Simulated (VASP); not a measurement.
# Ni (Pm-3n) in VASP: notebook

Runs on Ni. Level: PBEsol. Tasks: single point, relaxation of cell and atoms.

Program: VASP 6.6.1. These are calculated values, not measurements. Logs are shortened: lines on timing, memory, paths and dates and some standing lists are left out, and cuts for length are marked.

### Step 1. The cell of the first run

It takes space group Pm-3n (No. 223, cubic). Conventional cell: a = 4.396 Å, b = 4.396 Å, c = 4.396 Å, α = 90.00°, β = 90.00°, γ = 90.00°. Ni (site symmetry m-3) has 12 Ni at 2.46 Å within 3.2 Å. Ni (site symmetry -4m2) has 14 Ni at 2.20 to 2.69 Å within 2.9 Å.

### Step 2. Single point, PBEsol, collinear spin, ferromagnetic start

INCAR

```
ALGO = Normal
EDIFF = 1E-6
ENCUT = 520
GGA = PS
ISIF = 2
ISMEAR = -1
ISPIN = 2
LASPH = True
LCHARG = False
LMAXMIX = 4
LORBIT = 11
LREAL = False
LWAVE = False
MAGMOM = 0.602 0.602 0.591 0.591 0.591 0.591 0.591 0.591
NBANDS = 54
NELM = 150
PREC = Accurate
SIGMA = 0.05
```

KPOINTS

```
k-points
0
Gamma
  8 8 8
```

POSCAR

```
Ni
1.0
    4.3960528950      0.0000000000      0.0000000000
    0.0000000000      4.3960528950      0.0000000000
    0.0000000000      0.0000000000      4.3960528950
Ni
8
Direct
    0.0000000000      1.0000000000      1.0000000000
    0.5000000000      0.5000000000      0.5000000000
    0.2500000000      1.0000000000      0.5000000000
    0.7500000000      0.0000000000      0.5000000000
    0.5000000000      0.2500000000      0.0000000000
    0.5000000000      0.7500000000      0.0000000000
    0.0000000000      0.5000000000      0.2500000000
    1.0000000000      0.5000000000      0.7500000000
```

Potentials or basis: VASP PAW PBE potentials, release 64 (Ni).

On the command line:

```
cat potpaw_PBE.64/Ni/POTCAR > POTCAR
mpirun -np 1 vasp_std > vasp.out
```

OUTCAR:

```text
EDIFF = 1E-6
   ENCUT = 520
   GGA = PS
   ISIF = 2
   ISMEAR = -1
   ISPIN = 2
   LASPH = True
   LORBIT = 11
   LREAL = False
   NELM = 150
   PREC = Accurate

 ion  position               nearest neighbor table
   1  0.000  0.000  0.000-   3 2.46   4 2.46   5 2.46   6 2.46   7 2.46   8 2.46   3 2.46   4 2.46
                             7 2.46   8 2.46   5 2.46   6 2.46
   2  0.500  0.500  0.500-   3 2.46   4 2.46   5 2.46   6 2.46   7 2.46   8 2.46   5 2.46   6 2.46
                             3 2.46   4 2.46   7 2.46   8 2.46
   3  0.250  0.000  0.500-   4 2.20   4 2.20   1 2.46   1 2.46   2 2.46   2 2.46   8 2.69   5 2.69
                             5 2.69   6 2.69   6 2.69   7 2.69   8 2.69   7 2.69
   4  0.750  0.000  0.500-   3 2.20   3 2.20   1 2.46   1 2.46   2 2.46   2 2.46   8 2.69   5 2.69
                             5 2.69   6 2.69   6 2.69   7 2.69   8 2.69   7 2.69
   5  0.500  0.250  0.000-   6 2.20   6 2.20   1 2.46   2 2.46   2 2.46   1 2.46   8 2.69   4 2.69
                             3 2.69   4 2.69   3 2.69   7 2.69   7 2.69   8 2.69
   6  0.500  0.750  0.000-   5 2.20   5 2.20   1 2.46   2 2.46   2 2.46   1 2.46   8 2.69   4 2.69
                             3 2.69   4 2.69   3 2.69   7 2.69   7 2.69   8 2.69
   7  0.000  0.500  0.250-   8 2.20   8 2.20   1 2.46   2 2.46   1 2.46   2 2.46   3 2.69   4 2.69
                             5 2.69   3 2.69   4 2.69   6 2.69   5 2.69   6 2.69
   8  0.000  0.500  0.750-   7 2.20   7 2.20   1 2.46   2 2.46   1 2.46   2 2.46   3 2.69   4 2.69
                             5 2.69   3 2.69   4 2.69   6 2.69   5 2.69   6 2.69

  LATTYP: Found a simple cubic cell.
 ALAT       =     4.3960528950

  Lattice vectors:

 A1 = (   4.3960528950,   0.0000000000,   0.0000000000)
 A2 = (   0.0000000000,   4.3960528950,   0.0000000000)
 A3 = (   0.0000000000,   0.0000000000,   4.3960528950)

Analysis of symmetry for initial positions (statically):
=====================================================================
 Subroutine PRICEL returns:
 Original cell was already a primitive cell.

 Routine SETGRP: Setting up the symmetry group for a
 simple cubic supercell.

 Subroutine GETGRP returns: Found 48 space group operations
 (whereof 24 operations were pure point group operations)
 out of a pool of 48 trial point group operations.

The static configuration has the point symmetry T_h .
 The point group associated with its full space group is O_h .

Analysis of symmetry for dynamics (positions and initial velocities):
=====================================================================
 Subroutine PRICEL returns:
 Original cell was already a primitive cell.

 Routine SETGRP: Setting up the symmetry group for a
 simple cubic supercell.

 Subroutine GETGRP returns: Found 48 space group operations
 (whereof 24 operations were pure point group operations)
 out of a pool of 48 trial point group operations.

The dynamic configuration has the point symmetry T_h .
 The point group associated with its full space group is O_h .

Analysis of structural, dynamic, and magnetic symmetry:
=====================================================================
 Subroutine PRICEL returns:
 Original cell was already a primitive cell.

 Routine SETGRP: Setting up the symmetry group for a
 simple cubic supercell.

 Subroutine GETGRP returns: Found 48 space group operations
 (whereof 24 operations were pure point group operations)
 out of a pool of 48 trial point group operations.

The overall configuration has the point symmetry T_h .
 The point group associated with its full space group is O_h .

 Subroutine INISYM returns: Found 48 space group operations
 (whereof 24 operations are pure point group operations),
 and found     1 'primitive' translations

----------------------------------------------------------------------------------------

                                     Primitive cell

  volume of cell :      84.9550

  direct lattice vectors                    reciprocal lattice vectors
     4.396052895  0.000000000  0.000000000     0.227476790  0.000000000  0.000000000
     0.000000000  4.396052895  0.000000000     0.000000000  0.227476790  0.000000000
     0.000000000  0.000000000  4.396052895     0.000000000  0.000000000  0.227476790

  length of vectors
     4.396052895  4.396052895  4.396052895     0.227476790  0.227476790  0.227476790

  position of ions in fractional coordinates (direct lattice)
     0.000000000  0.000000000  0.000000000
     0.500000000  0.500000000  0.500000000
     0.250000000  0.000000000  0.500000000
     0.750000000  0.000000000  0.500000000
     0.500000000  0.250000000  0.000000000
     0.500000000  0.750000000  0.000000000
     0.000000000  0.500000000  0.250000000
     0.000000000  0.500000000  0.750000000

  ion indices of the primitive-cell ions
   primitive index   ion index
                 1           1
                 2           2
                 3           3
                 4           4
                 5           5
                 6           6
                 7           7
                 8           8

----------------------------------------------------------------------------------------

 KPOINTS: k-points

Automatic generation of k-mesh.
 Grid dimensions read from file:
 generate k-points for:    8    8    8

 Generating k-lattice:

  Cartesian coordinates                     Fractional coordinates (reciprocal lattice)
     0.028434599  0.000000000  0.000000000     0.125000000  0.000000000  0.000000000
     0.000000000  0.028434599  0.000000000     0.000000000  0.125000000  0.000000000
     0.000000000  0.000000000  0.028434599     0.000000000  0.000000000  0.125000000

  Length of vectors
     0.028434599  0.028434599  0.028434599

  Shift w.r.t. Gamma in fractional coordinates (k-lattice)
     0.000000000  0.000000000  0.000000000

 Subroutine IBZKPT returns following result:
 ===========================================

 Found     35 irreducible k-points:

 Following reciprocal coordinates:
            Coordinates               Weight
  0.000000  0.000000  0.000000      1.000000
  0.125000  0.000000  0.000000      6.000000
  0.250000  0.000000  0.000000      6.000000
  0.375000  0.000000  0.000000      6.000000
  0.500000  0.000000  0.000000      3.000000
  0.125000  0.125000  0.000000     12.000000
[... 16 lines left out ...]
  0.375000  0.375000  0.125000     24.000000
  0.500000  0.375000  0.125000     24.000000
 [... further k-points ...]
   k-points           NKPTS =     35   k-points in BZ     NKDIM =     35   number of bands    NBANDS=     54
   number of dos      NEDOS =    301   number of ions     NIONS =      8
   total plane-waves  NPLWV =  46656
   dimension x,y,z NGX =    36 NGY =   36 NGZ =   36
   dimension x,y,z NGXF=    72 NGYF=   72 NGZF=   72
   ions per type =               8
   NGX,Y,Z   is equivalent  to a cutoff of  13.61, 13.61, 13.61 a.u.
   NGXF,Y,Z  is equivalent  to a cutoff of  27.23, 27.23, 27.23 a.u.
 SYSTEM =  unknown system
   PREC   = accura    normal or accurate (medium, high low for compatibility)
   ISTART =      0    job   : 0-new  1-cont  2-samecut
   ICHARG =      2    charge: 1-file 2-atom 10-const
   ISPIN  =      2    spin polarized calculation?
   LNONCOLLINEAR =      F non collinear calculations
   LSORBIT =      F    spin-orbit coupling
   LASPH  =      T    aspherical Exc in radial PAW
   ENCUT  =  520.0 eV  38.22 Ry    6.18 a.u.   8.17  8.17  8.17*2*pi/ulx,y,z
   NELM   =    150;   NELMIN=  2; NELMDL= -5     # of ELM steps
   EDIFF  = 0.1E-05   stopping-criterion for ELM
   LREAL  =      F    real-space projection
   EDIFFG = 0.1E-04   stopping-criterion for IOM
   NSW    =      0    number of steps for IOM
   IBRION =     -1    ionic relax: 0-MD 1-quasi-New 2-CG
   NFREE  =      0    steps in history (QN), initial steepest desc. (CG)
   ISIF   =      2    stress and relaxation
   ISYM   =      2    0-nonsym 1-usesym 2-fastsym
   POTIM  = 0.5000    time-step for ionic-motion
   TEBEG  =    0.0;   TEEND  =   0.0 temperature during run
   PSTRESS=    0.0 pullay stress
   NELECT =      80.0000    total number of electrons
   NUPDOWN=      -1.0000    fix difference up-down
   EMIN   =  10.00;   EMAX   =-10.00  energy-range for DOS
   EFERMI =   0.00;   METHOD = LEGACY
   ISMEAR =    -1;   SIGMA  =   0.05  broadening in eV -4-tet -1-fermi 0-gaus
   EFERMI_NEDOS =   21; number of points for ismear=-14 and -15
   IALGO  =     38    algorithm
   IMIX   =      4    mixing-type and parameters
     AMIX     =   0.40;   BMIX     =  1.00
     AMIX_MAG =   1.60;   BMIX_MAG =  1.00
  volume/ion in A,a.u.               =      10.62        71.66
  Fermi-wavevector in a.u.,A,eV,Ry     =   1.604631  3.032313 35.032845  2.574842
  Thomas-Fermi vector in A             =   2.701105
   LORBIT       =     11    0 simple, 1 ext, 2 COOP (PROOUT), +10 PAW based schemes
   GGA     = PS    functional components
   LHFCALC =     F    Hartree Fock is set to
   AEXX    =    0.0000 exact exchange contribution
   IVDW    =     0    specifies the selected vdW correction
   LEPSILON=     F    determine dielectric tensor
   LRPA    =     F    only Hartree local field effects (RPA)
 spin polarized calculation
  energy-cutoff  :      520.00
  volume of cell :       84.95
 maximum number of plane-waves:      2320
 NGX is ok and might be reduce to    36
   NGX = 17   NGY = 17   NGZ = 17

 number of electron      79.9999984 magnetization       4.5780053

 Free energy of the ion-electron system (eV)
  ---------------------------------------------------
  ext. energy  EPLUGINS =         0.00000000
  ---------------------------------------------------
  free energy    TOTEN  =       -47.96260586 eV

  energy without entropy =      -47.81850393  energy(sigma->0) =      -47.89055490

 E-fermi :   9.5292     XC(G=0): -13.5643

 val. band max:        9.5276679285   @ k =   0.3750   0.0000   0.0000
 cond. band min:       9.5294171309   @ k =   0.2500   0.2500   0.0000
 fundamental gap:      0.0017492024
 Fermi energy:         9.5291564307

 spin component 1

 k-point     1 :       0.0000    0.0000    0.0000
  band No.  band energies     occupation
      1       0.3105      1.00000
      2       4.5129      1.00000
      3       4.5129      1.00000
      4       5.1757      1.00000
      5       5.5512      1.00000
      6       5.5512      1.00000
[... 44 lines left out ...]
     51      18.2796      0.00000
     52      18.2796      0.00000
[... 1263 lines left out ...]
     51      18.1211      0.00000
     52      19.0554      0.00000

 [... further k-points ...]

 spin component 2

 k-point     1 :       0.0000    0.0000    0.0000
  band No.  band energies     occupation
      1       0.3120      1.00000
      2       4.8514      1.00000
      3       4.8514      1.00000
      4       5.4527      1.00000
      5       6.0325      1.00000
      6       6.0325      1.00000
[... 44 lines left out ...]
     51      18.4798      0.00000
     52      18.4798      0.00000
[... 1263 lines left out ...]
     51      18.3270      0.00000
     52      19.2885      0.00000

 [... further k-points ...]

 [bands above 52 left out]

------------------------ aborting loop because EDIFF is reached ----------------------------------------

  FORCE on cell =-STRESS in cart. coord.  units (eV):
  Direction    XX          YY          ZZ          XY          YZ          ZX
  --------------------------------------------------------------------------------------
  -------------------------------------------------------------------------------------
  Total        0.0500916      0.0500916      0.0500916     -0.0000000      0.0000000      0.0000000
  in kB        0.9446839      0.9446839      0.9446839     -0.0000000      0.0000000      0.0000000
  external PRESSURE =       0.9446839 kB  Pullay stress =       0.0000000 kB

 VOLUME and BASIS-vectors are now :
 -----------------------------------------------------------------------------
  energy-cutoff  :      520.00
  volume of cell :       84.95
      direct lattice vectors                 reciprocal lattice vectors
     4.396052895  0.000000000  0.000000000     0.227476790  0.000000000  0.000000000
     0.000000000  4.396052895  0.000000000     0.000000000  0.227476790  0.000000000
     0.000000000  0.000000000  4.396052895     0.000000000  0.000000000  0.227476790

 POSITION                                       TOTAL-FORCE (eV/Angst)
 -----------------------------------------------------------------------------------
      0.00000      0.00000      0.00000         0.000000     -0.000000     -0.000000
      2.19803      2.19803      2.19803         0.000000     -0.000000     -0.000000
      1.09901      0.00000      2.19803         0.000000      0.000000     -0.000000
      3.29704      0.00000      2.19803        -0.000000      0.000000      0.000000
      2.19803      1.09901      0.00000         0.000000     -0.000000     -0.000000
      2.19803      3.29704      0.00000        -0.000000     -0.000000      0.000000
      0.00000      2.19803      1.09901        -0.000000      0.000000     -0.000000
      0.00000      2.19803      3.29704         0.000000     -0.000000      0.000000
 -----------------------------------------------------------------------------------
    total drift:                                0.000000      0.000000     -0.000000

  FREE ENERGIE OF THE ION-ELECTRON SYSTEM (eV)
  ---------------------------------------------------
  free  energy   TOTEN  =       -47.9626058625 eV

  energy  without entropy=      -47.8185039339  energy(sigma->0) =      -47.89055490

 total charge

# of ion       s       p       d       tot
------------------------------------------
    1        0.517   0.535   8.333   9.384
    2        0.517   0.535   8.333   9.384
    3        0.509   0.520   8.355   9.384
    4        0.509   0.520   8.355   9.384
    5        0.509   0.520   8.355   9.384
    6        0.509   0.520   8.355   9.384
    7        0.509   0.520   8.355   9.384
    8        0.509   0.520   8.355   9.384
--------------------------------------------------
tot          4.090   4.191  66.794  75.075

 magnetization (x)

# of ion       s       p       d       tot
------------------------------------------
    1       -0.005  -0.022   0.608   0.580
    2       -0.005  -0.022   0.608   0.580
    3       -0.003  -0.019   0.598   0.576
    4       -0.003  -0.019   0.598   0.576
    5       -0.003  -0.019   0.598   0.576
    6       -0.003  -0.019   0.598   0.576
    7       -0.003  -0.019   0.598   0.576
    8       -0.003  -0.019   0.598   0.576
--------------------------------------------------
tot         -0.030  -0.158   4.803   4.614
```

Run time: 7 min. Hardware: 1 thread of Intel Xeon Platinum 8488C (Sapphire Rapids), shared host; peak memory 0.36 GiB.

Results:

| Property | Result |
| --- | --- |
| Free energy | -47.9626 eV |
| Pressure | 0.1 GPa |
| Net moment | 4.58 μB per cell |
| Site moments | Ni +0.58 μB |
| Valence electrons inside the program's atomic spheres | Ni 9.38 |

Caveat: the PAW data sets were made with another functional, which shifts forces and pressure a little.

### Step 3. Single point, PBEsol

This run uses another cell than the first one, of 10.58 Å³/atom, 0.996 times its volume.

INCAR

```
SYSTEM = Ni
PREC = Accurate
ENCUT = 600
EDIFF = 1E-6
ISMEAR = -1
SIGMA = 0.1
LREAL = .False.
LASPH = .True.
NELM = 120
ALGO = Normal
ISIF = 2
LWAVE = .False.
LCHARG = .False.
GGA = PS
NBANDS = 50
GGA_COMPAT = .False.
```

KPOINTS

```
regular mesh
0
Gamma
  6 6 6
  0 0 0
```

POSCAR

```
Ni
1.0
    4.3908161153      0.0000000000      0.0000000000
    0.0000000000      4.3908161153      0.0000000000
    0.0000000000      0.0000000000      4.3908161153
Ni
8
Direct
    0.0000000000      1.0000000000      1.0000000000
    0.5000000000      0.5000000000      0.5000000000
    0.2500000000      0.0000000000      0.5000000000
    0.7500000000      0.0000000000      0.5000000000
    0.5000000000      0.2500000000      1.0000000000
    0.5000000000      0.7500000000      1.0000000000
    1.0000000000      0.5000000000      0.2500000000
    1.0000000000      0.5000000000      0.7500000000
```

Potentials or basis: VASP PAW PBE potentials, release 64 (Ni).

On the command line:

```
cat potpaw_PBE.64/Ni/POTCAR > POTCAR
mpirun -np 1 vasp_std > vasp.out
```

Run time: 92 s. Hardware: 1 thread of Intel Xeon Platinum 8488C (Sapphire Rapids), shared host; peak memory 0.23 GiB.

It converged, with:

| Item | Value |
| --- | --- |
| Free energy | -48.0365 eV |
| Pressure | -0.2 GPa |
| Band gap on the k mesh | zero (band 40 reaches 9.48 eV, above the bottom of band 41 at 9.33 eV) |

Levels at points of the mesh, in eV from the Fermi level:
```
           k point  band 38  band 39  band 40  band 41  band 42  band 43
(0.00, 0.00, 0.00)    -0.19     0.02     0.02     0.02     1.48     1.48
(0.50, 0.00, 0.00)    -0.35     0.00     0.00     0.26     0.26     2.18
(0.50, 0.50, 0.00)    -0.14    -0.14    -0.13     0.04     0.12     0.12
(0.50, 0.50, 0.50)    -0.28    -0.28    -0.28     0.64     0.64     0.64
```

Caveat: the PAW data sets were made with another functional, which shifts forces and pressure a little; the run has no spin polarisation.

### Step 4. Single point, PBEsol

This run uses another cell than the first one, of 10.58 Å³/atom, 0.996 times its volume.

INCAR

```
SYSTEM = Ni
ALGO = Normal ; EDIFF = 1E-6
ENCUT = 600 ; GGA = PS
GGA_COMPAT = .FALSE. ; ISIF = 2
ISMEAR = -1 ; LASPH = .TRUE.
LCHARG = .TRUE. ; LELF = .TRUE.
LREAL = .FALSE. ; LVHAR = .TRUE.
LWAVE = .FALSE. ; NBANDS = 50
NELM = 120 ; PREC = Accurate
SIGMA = 0.1
```

KPOINTS

```
k-points
0
G
  8 8 8
  0 0 0
```

POSCAR is that of step 3.

On the command line:

```
cat potpaw_PBE.64/Ni/POTCAR > POTCAR
mpirun -np 1 vasp_std > vasp.out
```

Run time: 2.6 min. Hardware: 1 thread of Intel Xeon Platinum 8488C (Sapphire Rapids), shared host; peak memory 0.27 GiB.

It converged, with:

```yaml
Free_energy: -48.0265 eV
Pressure: -0.1 GPa
Band_gap_on_the_k_mesh: zero (band 40 reaches 9.48 eV, above the bottom of band 41 at 9.29 eV)
```

Levels at points of the mesh, in eV from the Fermi level:
| k point | band 37 | band 38 | band 39 | band 40 | band 41 | band 42 | band 43 | band 44 | band 45 | band 46 |
| --- | --- | --- | --- | --- | --- | --- | --- | --- | --- | --- |
| (0.00, 0.00, 0.00) | -0.19 | -0.19 | 0.02 | 0.02 | 0.02 | 1.49 | 1.49 | 1.49 | 3.04 | 3.04 |
| (0.50, 0.00, 0.00) | -0.35 | -0.35 | 0.00 | 0.00 | 0.27 | 0.27 | 2.18 | 2.18 | 2.74 | 2.74 |
| (0.50, 0.50, 0.00) | -0.30 | -0.14 | -0.14 | -0.13 | 0.04 | 0.12 | 0.12 | 0.33 | 2.40 | 4.32 |
| (0.50, 0.50, 0.50) | -0.28 | -0.28 | -0.28 | -0.28 | 0.64 | 0.64 | 0.64 | 0.64 | 0.64 | 0.64 |

Caveat: the PAW data sets were made with another functional, which shifts forces and pressure a little; the run has no spin polarisation. Spin polarisation is off, so any magnetic state and its effect on volume and gap are missing.

(Part 1 of 2 ends here.)
